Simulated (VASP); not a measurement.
# WSe2 in VASP: single point with r2SCAN+D3(BJ)

Aim: the single point of WSe2 with r2SCAN+D3(BJ).

Program: VASP 6.6.1. These are calculated values, not measurements. Logs are shortened: lines on timing, memory, paths and dates and some standing lists are left out, and cuts for length are marked.

### Step 1. The cell of the first run

The cell holds a slab with vacuum, 6 atoms: a = 3.300 Å, b = 3.300 Å, c = 43.334 Å, α = 90.00°, β = 90.00°, γ = 60.00°.

### Step 2. Single point, r2SCAN+D3(BJ)

Input file POSCAR:

```
WSe2
1.0
    3.2998995197      0.0000000059      0.0000000000
    1.6499497547      2.8577968169      0.0000000000
    0.0000000000      0.0000000000     43.3335991440
Se W
4 2
Direct
    1.0000000000      1.0000000000      0.3421011918
    1.0000000000      1.0000000000      0.4188628971
    0.6666666667      0.6666666667      0.4934355130
    0.6666666667      0.6666666667      0.5702062836
    0.3333333333      0.3333333333      0.3804971991
    1.0000000000      1.0000000000      0.5318218534
```

Input file INCAR.step1:

```
SYSTEM = WSe2
PREC = Accurate ; ENCUT = 440
ISMEAR = 0 ; SIGMA = 0.02
LREAL = .FALSE. ; LASPH = .TRUE.
NELM = 120 ; LDIPOL = .TRUE.
IDIPOL = 3 ; DIPOL = 0.5 0.5 0.456
NBANDS = 35 ; GGA = PE
ALGO = Normal ; EDIFF = 1E-5
LWAVE = .TRUE. ; LCHARG = .FALSE.
GGA_COMPAT = .FALSE. ; NELMDL = -8
```

Input file INCAR.step2:

```
SYSTEM = WSe2
PREC = Accurate ; ENCUT = 440
EDIFF = 1E-6 ; ISMEAR = 0
SIGMA = 0.02 ; LREAL = .FALSE.
LASPH = .TRUE. ; NELM = 120
ALGO = Normal ; ISIF = 2
LWAVE = .FALSE. ; LCHARG = .FALSE.
LDIPOL = .TRUE. ; IDIPOL = 3
DIPOL = 0.5 0.5 0.456 ; METAGGA = R2SCAN
LMIXTAU = .TRUE. ; IVDW = 12
VDW_S6 = 1.0 ; VDW_S8 = 0.78981345
VDW_A1 = 0.49484001 ; VDW_A2 = 5.73083694
NBANDS = 35 ; ISTART = 1
GGA_COMPAT = .FALSE.
```

Input file KPOINTS:

```
regular mesh
0
G
  12 12 1
  0 0 0
```

Potentials or basis: VASP PAW PBE potentials, release 64 (Se, W_sv).

The run is started by

```bash
> cat potpaw_PBE.64/Se/POTCAR potpaw_PBE.64/W_sv/POTCAR > POTCAR
> cp INCAR.step1 INCAR
> mpirun -np 1 vasp_std > vasp.out
> cp INCAR.step2 INCAR
> mpirun -np 1 vasp_std > vasp.out
```

OUTCAR:

```text
SYSTEM = WSe2
   PREC = Accurate
   ENCUT = 440
   EDIFF = 1E-6
   ISMEAR = 0
   LREAL = .FALSE.
   LASPH = .TRUE.
   NELM = 120
   ISIF = 2
   METAGGA = R2SCAN
   IVDW = 12
   ISTART = 1
 IVDW          = 12

 ion  position               nearest neighbor table
   1  0.000  0.000  0.342-   5 2.53   5 2.53   5 2.53
   2  0.000  0.000  0.419-   5 2.53   5 2.53   5 2.53
   3  0.667  0.667  0.493-   6 2.53   6 2.53   6 2.53
   4  0.667  0.667  0.570-   6 2.53   6 2.53   6 2.53
   5  0.333  0.333  0.380-   2 2.53   2 2.53   2 2.53   1 2.53   1 2.53   1 2.53
   6  0.000  0.000  0.532-   4 2.53   4 2.53   4 2.53   3 2.53   3 2.53   3 2.53

  LATTYP: Found a hexagonal cell.
 ALAT       =     3.2998995196
 C/A-ratio  =    13.1317935246

  Lattice vectors:

 A1 = (  -1.6499497547,  -2.8577968169,   0.0000000000)
 A2 = (   3.2998995197,   0.0000000059,   0.0000000000)
 A3 = (   0.0000000000,   0.0000000000,  43.3335991440)

Analysis of symmetry for initial positions (statically):
=====================================================================
 Subroutine PRICEL returns:
 Original cell was already a primitive cell.

 Routine SETGRP: Setting up the symmetry group for a
 hexagonal supercell.

 Subroutine GETGRP returns: Found  6 space group operations
 (whereof  6 operations were pure point group operations)
 out of a pool of 24 trial point group operations.

The static configuration has the point symmetry C_3v.

Analysis of symmetry for dynamics (positions and initial velocities):
=====================================================================
 Subroutine PRICEL returns:
 Original cell was already a primitive cell.

 Routine SETGRP: Setting up the symmetry group for a
 hexagonal supercell.

 Subroutine GETGRP returns: Found  6 space group operations
 (whereof  6 operations were pure point group operations)
 out of a pool of 24 trial point group operations.

The dynamic configuration has the point symmetry C_3v.

 Subroutine INISYM returns: Found  6 space group operations
 (whereof  6 operations are pure point group operations),
 and found     1 'primitive' translations

----------------------------------------------------------------------------------------

                                     Primitive cell

  volume of cell :     408.6550

  direct lattice vectors                    reciprocal lattice vectors
     3.299899520  0.000000006  0.000000000     0.303039530 -0.174959954  0.000000000
     1.649949755  2.857796817  0.000000000    -0.000000001  0.349919909  0.000000000
     0.000000000  0.000000000 43.333599144     0.000000000  0.000000000  0.023076782

  length of vectors
     3.299899520  3.299899520 43.333599144     0.349919909  0.349919909  0.023076782

  position of ions in fractional coordinates (direct lattice)
     0.000000000  0.000000000  0.342101192
     0.000000000  0.000000000  0.418862897
     0.666666667  0.666666667  0.493435513
     0.666666667  0.666666667  0.570206284
     0.333333333  0.333333333  0.380497199
     0.000000000  0.000000000  0.531821853

  ion indices of the primitive-cell ions
   primitive index   ion index
                 1           1
                 2           2
                 3           3
                 4           4
                 5           5
                 6           6

----------------------------------------------------------------------------------------

 KPOINTS: regular mesh

Automatic generation of k-mesh.
 Grid dimensions read from file:
 generate k-points for:   12   12    1

 Generating k-lattice:

  Cartesian coordinates                     Fractional coordinates (reciprocal lattice)
     0.025253294 -0.014579996  0.000000000     0.083333333 -0.000000000  0.000000000
    -0.000000000  0.029159992  0.000000000     0.000000000  0.083333333  0.000000000
     0.000000000  0.000000000  0.023076782     0.000000000  0.000000000  1.000000000

  Length of vectors
     0.029159992  0.029159992  0.023076782

  Shift w.r.t. Gamma in fractional coordinates (k-lattice)
     0.000000000  0.000000000  0.000000000

 Subroutine IBZKPT returns following result:
 ===========================================

 Found     19 irreducible k-points:

 Following reciprocal coordinates:
            Coordinates               Weight
  0.000000  0.000000  0.000000      1.000000
  0.083333  0.000000  0.000000      6.000000
  0.166667  0.000000  0.000000      6.000000
  0.250000  0.000000  0.000000      6.000000
  0.333333  0.000000  0.000000      6.000000
  0.416667  0.000000  0.000000      6.000000
[... 11 lines left out ...]
 -0.416667  0.250000  0.000000     12.000000
 -0.333333  0.333333  0.000000      2.000000
   k-points           NKPTS =     19   k-points in BZ     NKDIM =     19   number of bands    NBANDS=     35
   number of dos      NEDOS =    301   number of ions     NIONS =      6
   total plane-waves  NPLWV = 172800
   dimension x,y,z NGX =    24 NGY =   24 NGZ =  300
   dimension x,y,z NGXF=    48 NGYF=   48 NGZF=  600
   ions per type =               4   2
   NGX,Y,Z   is equivalent  to a cutoff of  12.09, 12.09, 11.51 a.u.
   NGXF,Y,Z  is equivalent  to a cutoff of  24.18, 24.18, 23.02 a.u.
 SYSTEM =  WSe2
   PREC   = accura    normal or accurate (medium, high low for compatibility)
   ISTART =      1    job   : 0-new  1-cont  2-samecut
   ICHARG =      0    charge: 1-file 2-atom 10-const
   ISPIN  =      1    spin polarized calculation?
   LNONCOLLINEAR =      F non collinear calculations
   LSORBIT =      F    spin-orbit coupling
   LASPH  =      T    aspherical Exc in radial PAW
   ENCUT  =  440.0 eV  32.34 Ry    5.69 a.u.   5.64  5.64 74.12*2*pi/ulx,y,z
   NELM   =    120;   NELMIN=  2; NELMDL=  0     # of ELM steps
   EDIFF  = 0.1E-05   stopping-criterion for ELM
   LREAL  =      F    real-space projection
   EDIFFG = 0.1E-04   stopping-criterion for IOM
   NSW    =      0    number of steps for IOM
   IBRION =     -1    ionic relax: 0-MD 1-quasi-New 2-CG
   NFREE  =      0    steps in history (QN), initial steepest desc. (CG)
   ISIF   =      2    stress and relaxation
   ISYM   =      2    0-nonsym 1-usesym 2-fastsym
   POTIM  = 0.5000    time-step for ionic-motion
   TEBEG  =    0.0;   TEEND  =   0.0 temperature during run
   PSTRESS=    0.0 pullay stress
   NELECT =      52.0000    total number of electrons
   NUPDOWN=      -1.0000    fix difference up-down
   EMIN   =  10.00;   EMAX   =-10.00  energy-range for DOS
   EFERMI =   0.00;   METHOD = LEGACY
   ISMEAR =     0;   SIGMA  =   0.02  broadening in eV -4-tet -1-fermi 0-gaus
   EFERMI_NEDOS =   21; number of points for ismear=-14 and -15
   IALGO  =     38    algorithm
   IMIX   =      4    mixing-type and parameters
     AMIX     =   0.40;   BMIX     =  1.00
     AMIX_MAG =   1.60;   BMIX_MAG =  1.00
  volume/ion in A,a.u.               =      68.11       459.62
  Fermi-wavevector in a.u.,A,eV,Ry     =   0.823424  1.556046  9.225125  0.678028
  Thomas-Fermi vector in A             =   1.934932
   LORBIT       =      0    0 simple, 1 ext, 2 COOP (PROOUT), +10 PAW based schemes
   METAGGA = R2SCAN    functional components
   LHFCALC =     F    Hartree Fock is set to
   AEXX    =    0.0000 exact exchange contribution
   IVDW    =    12    specifies the selected vdW correction
   LEPSILON=     F    determine dielectric tensor
   LRPA    =     F    only Hartree local field effects (RPA)
 non-spin polarized calculation
 Gauss-broadening in eV      SIGMA  =   0.02
  energy-cutoff  :      440.00
  volume of cell :      408.66
 maximum number of plane-waves:      8633
   NGX = 11   NGY = 11   NGZ =149

 number of electron      51.9999991 magnetization

 dipolmoment           0.000000      0.000000     -0.002708 electrons x Angstroem

 Free energy of the ion-electron system (eV)
  ---------------------------------------------------
  ext. energy  EPLUGINS =         0.00000000
  ---------------------------------------------------
  free energy    TOTEN  =      -163.52315361 eV

  energy without entropy =     -163.52315361  energy(sigma->0) =     -163.52315361

 E-fermi :  -1.7235     XC(G=0):  -3.5719

 val. band max:       -1.8656601254   @ k =   0.0000   0.0000   0.0000
 cond. band min:      -0.3527887522   @ k =  -0.3333   0.3333   0.0000
 fundamental gap:      1.5128713732
 Fermi energy:        -1.7235214130

 k-point     1 :       0.0000    0.0000    0.0000
  band No.  band energies     occupation
      1     -78.0291      2.00000
      2     -77.9797      2.00000
      3     -41.6200      2.00000
      4     -41.5702      2.00000
      5     -41.5021      2.00000
      6     -41.5021      2.00000
[... 27 lines left out ...]
     34       1.3202      0.00000
     35       3.0130      0.00000

 k-point     2 :       0.0833    0.0000    0.0000
  band No.  band energies     occupation
      1     -78.0284      2.00000
      2     -77.9790      2.00000
      3     -41.6168      2.00000
      4     -41.5670      2.00000
      5     -41.5186      2.00000
      6     -41.5060      2.00000
[... 27 lines left out ...]
     34       1.3352      0.00000
     35       3.2838      0.00000

 k-point     3 :       0.1667    0.0000    0.0000
  band No.  band energies     occupation
      1     -78.0263      2.00000
      2     -77.9769      2.00000
      3     -41.6080      2.00000
      4     -41.5636      2.00000
      5     -41.5582      2.00000
      6     -41.5165      2.00000
[... 27 lines left out ...]
     34       1.7700      0.00000
     35       3.7079      0.00000
[... 533 lines left out ...]
 k-point    18 :      -0.4167    0.2500    0.0000
  band No.  band energies     occupation
      1     -78.0167      2.00000
      2     -77.9673      2.00000
      3     -41.7024      2.00000
      4     -41.6536      2.00000
      5     -41.6293      2.00000
      6     -41.5804      2.00000
[... 27 lines left out ...]
     34       3.1044      0.00000
     35       3.9372      0.00000

 k-point    19 :      -0.3333    0.3333    0.0000
  band No.  band energies     occupation
      1     -78.0163      2.00000
      2     -77.9669      2.00000
      3     -41.6836      2.00000
      4     -41.6581      2.00000
      5     -41.6348      2.00000
      6     -41.6093      2.00000
[... 27 lines left out ...]
     34       3.2400      0.00000
     35       4.0196      0.00000

------------------------ aborting loop because EDIFF is reached ----------------------------------------

 vacuum level on the upper side and lower side of the slab       (xc-potential included)        -0.027         0.025

 Edisp (eV)   -1.04294

 E8    (eV) :    -0.3821

  FORCE on cell =-STRESS in cart. coord.  units (eV):
  Direction    XX          YY          ZZ          XY          YZ          ZX
  --------------------------------------------------------------------------------------
  -------------------------------------------------------------------------------------
  Total       0.25620     0.25620     0.31908    -0.00000    -0.00000     0.00000
  in kB       1.00447     1.00447     1.25101    -0.00000    -0.00000     0.00000
  external pressure =        1.09 kB  Pullay stress =        0.00 kB

 VOLUME and BASIS-vectors are now :
 -----------------------------------------------------------------------------
  energy-cutoff  :      440.00
  volume of cell :      408.66
      direct lattice vectors                 reciprocal lattice vectors
     3.299899520  0.000000006  0.000000000     0.303039530 -0.174959954  0.000000000
     1.649949755  2.857796817  0.000000000    -0.000000001  0.349919909  0.000000000
     0.000000000  0.000000000 43.333599144     0.000000000  0.000000000  0.023076782

 POSITION                                       TOTAL-FORCE (eV/Angst)
 -----------------------------------------------------------------------------------
      0.00000      0.00000     14.82448        -0.000000     -0.000000     -0.052636
      0.00000      0.00000     18.15084         0.000000     -0.000000      0.051155
      3.29990      1.90520     21.38234         0.000000      0.000000     -0.051029
      3.29990      1.90520     24.70909         0.000000     -0.000000      0.052516
      1.64995      0.95260     16.48831        -0.000000     -0.000000     -0.000949
      0.00000      0.00000     23.04576        -0.000000      0.000000      0.000943
 -----------------------------------------------------------------------------------
    total drift:                               -0.000000     -0.000000     -0.000540

  FREE ENERGIE OF THE ION-ELECTRON SYSTEM (eV)
  ---------------------------------------------------
  free  energy   TOTEN  =      -164.5660963482 eV

  energy  without entropy=     -164.5660963482  energy(sigma->0) =     -164.56609635

 vacuum level on the upper side and lower side of the slab         3.266         3.318
```

Run time: 12 min. Hardware: 1 thread of Oxide Virtual Turin-like, shared host; peak memory 0.52 GiB.

Results:

* Free energy: -164.5661 eV
* Largest force: 0.053 eV/Å
* Band gap on the k mesh: 1.51 eV (least direct gap 1.64 eV)
* Dispersion energy per atom: -0.174 eV

Forces in eV/Å, atoms in the order of the input:
```
Se   0.000  0.000 -0.053
Se   0.000  0.000  0.051
Se   0.000  0.000 -0.051
Se   0.000  0.000  0.053
W    0.000  0.000 -0.001
W    0.000  0.000  0.001
```

Levels at points of the mesh, in eV from the valence-band top:
```tsv
k point	band 22	band 23	band 24	band 25	band 26	band 27	band 28	band 29	band 30	band 31
(0.00, 0.00, 0.00)	-1.54	-1.49	-1.49	-0.63	0.00	2.92	2.92	2.99	2.99	3.11
(0.50, 0.00, 0.00)	-2.29	-1.29	-1.25	-1.18	-1.16	2.37	2.42	2.72	2.83	3.75
```

Caveat: the PAW data sets were made with another functional, which shifts forces and pressure a little; spin-orbit coupling is left out, which moves the levels of the heavy elements.
